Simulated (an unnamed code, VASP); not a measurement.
Two plane-wave programs on Ir2F

INCAR

```
PREC     = Accurate       # precision mode
ENCUT    = 600            # plane-wave cutoff, eV
EDIFF    = 1E-6           # SCF threshold, eV
ISMEAR   = 0              # smearing method
SIGMA    = 0.1            # smearing width, eV
LREAL    = F              # projectors in reciprocal space
LASPH    = T              # aspherical terms in the spheres
NELM     = 150            # most SCF steps
ALGO     = Normal         # electronic algorithm
ISIF     = 3              # what is computed and relaxed
LWAVE    = F              # write WAVECAR
LCHARG   = F              # write CHGCAR
ISPIN    = 2              # spin polarisation
MAGMOM   = 0.79 0.79 0.79 0.79 0.17 0.17 # initial moments
LORBIT   = 11             # projections on sites
LMAXMIX  = 4              # l up to which the mixer works
GGA      = PE             # functional
IBRION   = 2              # ionic algorithm
NSW      = 90             # ionic steps
EDIFFG   = -0.04          # ionic threshold
```

Contents of KPOINTS:

```
Automatic mesh
0
Gamma
  4 4 4
```

POSCAR

```
Ir2F
1.0
    0.0000000000      3.3550603455      3.3550603455
    3.3550603455      0.0000000000      3.3550603455
    3.3550603455      3.3550603455      0.0000000000
Ir F
4 2
Direct
    0.6250000000      0.6250000000      0.6250000000
    0.1250000000      0.6250000000      0.6250000000
    0.6250000000      0.6250000000      0.1250000000
    0.6250000000      0.1250000000      0.6250000000
    0.0000000000      0.0000000000      0.0000000000
    0.2500000000      0.2500000000      0.2500000000
```

Input for the unnamed code:

```yaml
crystal:
  lattice:
    - [0.0, 3.3550603455, 3.3550603455]
    - [3.3550603455, 0.0, 3.3550603455]
    - [3.3550603455, 3.3550603455, 0.0]
  atoms:
    - { symbol: Ir, position: [0.625, 0.625, 0.625], spin: 0.79 }
    - { symbol: Ir, position: [0.125, 0.625, 0.625], spin: 0.79 }
    - { symbol: Ir, position: [0.625, 0.625, 0.125], spin: 0.79 }
    - { symbol: Ir, position: [0.625, 0.125, 0.625], spin: 0.79 }
    - { symbol: F, position: [0.0, 0.0, 0.0], spin: 0.17 }
    - { symbol: F, position: [0.25, 0.25, 0.25], spin: 0.17 }
basis:
  ecutwfc: 420
kpoints:
  mp_grid: { grid: [4, 4, 4] }
hamiltonian:
  xc: pbe
scf:
  occupations: { method: gaussian, width: 0.1 }
  lower_state_search: "off"
output:
  forces: true
  stress: true
  eigenvalues: true
  populations: true
magnetization:
  spin_polarized: true
relax:
  adjacent_minimum: "off"
  f_tol: 0.04
  max_steps: 70
  cell: { stress_tol: 0.4 }
```

Alike in both runs: task relaxation of cell and atoms; functional PBE; k mesh 4 × 4 × 4; occupations gaussian, width 0.1 eV; collinear spin.

```csv
,VASP,unnamed code
version,VASP 6.6.1,unnamed code
potentials or method,"VASP PAW PBE potentials, release 64 (Ir, F), cutoff 600 eV","scalar-relativistic, plane waves, PAW"
valence electrons in the cell,50,82
```

```csv
,VASP,unnamed code,unnamed code less VASP
"gap on the k mesh at the Fermi level, each at its own relaxed structure (eV)",none,none,-
net moment per atom (μB),0.83,0.83,0.000
size of the moment on the site where the two differ most (μB),1.09,1.01,-0.084
relaxed volume (Å³/atom),16.24,16.24,+0.002
relaxed length of the cell vector where the two differ most in proportion (Å),5.165,5.165,+0.0003
```

Site moments also hang on the region over which each program counts them. A gap of «none» marks a metal or a gap that the smearing closes. VASP's potentials hold 50 valence electrons a cell and the unnamed code's 82, so a difference there can come from the potentials and not from the codes.

The k mesh is coarse, so the values compare programs but aren't converged. Spin-orbit coupling is off throughout. Noted on VASP's run: the volume moved by over 15 %.

Run times:

|  | unnamed code | VASP |
| --- | --- | --- |
| wall time | 44 s | not given |
| run on | 1 thread | 1 core |
| processor | Arm Neoverse V2 | virtual AMD Turin |
| launch command | `dft run input.yaml --threads 1 --pin off --max-ram 2560MiB --backend cpu --events-out ev --progress --plain --runs-dir out` | `mpirun -np 1 vasp_std > vasp.out` |

Each run was timed once on a host shared with other jobs, which can slow it. The unnamed code's time covers its whole relaxation, of 9 steps. The unnamed code was a development build. These times show the scale of the cost.
